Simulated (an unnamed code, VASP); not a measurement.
**WSe2 in VASP and in the unnamed code**

The input INCAR:

```
PREC = Accurate ; ENCUT = 500
EDIFF = 1E-6 ; ISMEAR = 0
SIGMA = 0.02 ; LREAL = False
LASPH = True ; NELM = 200
ALGO = Normal ; ISIF = 2
LWAVE = False ; LCHARG = False
ISPIN = 2 ; MAGMOM = 2 2 0 0 0 0
LORBIT = 11 ; LMAXMIX = 4
NBANDS = 39 ; GGA_COMPAT = False
```

The input KPOINTS:

```
Automatic mesh
0
Gamma
  8 8 2
```

Contents of POSCAR:

```
WSe2
1.0
    3.2497407720      0.0000000000      0.0000000000
   -1.6248703860      2.8143580640      0.0000000000
    0.0000000000      0.0000000000     12.8221368480
W Se
2 4
Direct
    0.3333333333      0.6666666667      0.2500000000
    0.6666666667      0.3333333333      0.7500000000
    0.3333333333      0.6666666667      0.6200042376
    0.6666666667      0.3333333333      0.1200042376
    0.3333333333      0.6666666667      0.8799957624
    0.6666666667      0.3333333333      0.3799957624
```

Input for the unnamed code:

```yaml
crystal:
  lattice:
    - [3.249740772, 0.0, 0.0]
    - [-1.624870386, 2.814358064, 0.0]
    - [0.0, 0.0, 12.822136848]
  atoms:
    - { symbol: W, position: [0.3333333333, 0.6666666667, 0.25], spin: 2.0 }
    - { symbol: W, position: [0.6666666667, 0.3333333333, 0.75], spin: 2.0 }
    - { symbol: Se, position: [0.3333333333, 0.6666666667, 0.6200042376] }
    - { symbol: Se, position: [0.6666666667, 0.3333333333, 0.1200042376] }
    - { symbol: Se, position: [0.3333333333, 0.6666666667, 0.8799957624] }
    - { symbol: Se, position: [0.6666666667, 0.3333333333, 0.3799957624] }
magnetization:
  spin_polarized: true
basis:
  ecutwfc: 420
kpoints:
  mp_grid: { grid: [8, 8, 2] }
scf:
  occupations: { method: gaussian, width: 0.02 }
  n_extra_bands: 4
hamiltonian:
  xc: lda
  pseudopotentials: { kind: paw, paw: { folder: soft_1 } }
output:
  eigenvalues: true
  forces: true
  stress: true
```

Alike in both runs: task single point; functional LDA; k mesh 8 × 8 × 2; occupations gaussian, width 0.02 eV; collinear spin.

|  | VASP | unnamed code |
| --- | --- | --- |
| version | VASP 6.6.1 | unnamed code |
| potentials or method | VASP PAW LDA potentials, release 64 (W_sv, Se) | plane-wave PAW, scalar-relativistic |
| plane-wave cutoff (eV) | 500 | 420 |
| valence electrons in the cell | 52 | 92 |

VASP gave:

```
gap on the k mesh at the Fermi level (eV)                     : 0.99
pressure (GPa)                                                : 0.8
traceless stress, the component that is largest in VASP (GPa) : 0.13
rms of the force components (eV/Å)                            : 0.048
net moment per atom (μB)                                      : 0.00
```

Q: Which values does the unnamed code return?

A: gap on the k mesh at the Fermi level (eV): 1.00; pressure (GPa): 0.0; traceless stress, the component that is largest in VASP (GPa): -0.02; rms of the force components (eV/Å): 0.000; net moment per atom (μB): 0.00.

The unnamed code warns that its potentials were made for another functional, while VASP's fit it. LDA's correlation is that of Perdew and Zunger in VASP and of Perdew and Wang (1992) in the unnamed code. Atom by atom the forces differ by 0.049 eV/Å (rms over components). VASP's potentials hold 52 valence electrons a cell and the unnamed code's 92, so a difference there can come from the potentials and not from the codes. The unnamed code's warnings: moment headroom below auto, seeded moment not kept.

Spin-orbit coupling is off throughout.

Cost of the runs:

|  | VASP | unnamed code |
| --- | --- | --- |
| wall time | not given | 5.4 s |
| run on | 1 core | 4 threads |
| processor | virtual AMD Turin | Intel Xeon at 2.3 GHz |
| launch command | `mpirun -np 1 vasp_std > vasp.out` | `dft run input.yaml --threads 4 --pin off --max-ram 6144MiB --backend cpu --events-out ev --progress --plain --runs-dir out` |

Each time is that of a single run on a host shared with other jobs, which can slow it. A run may also have computed things that aren't shown. The unnamed code was a development build.
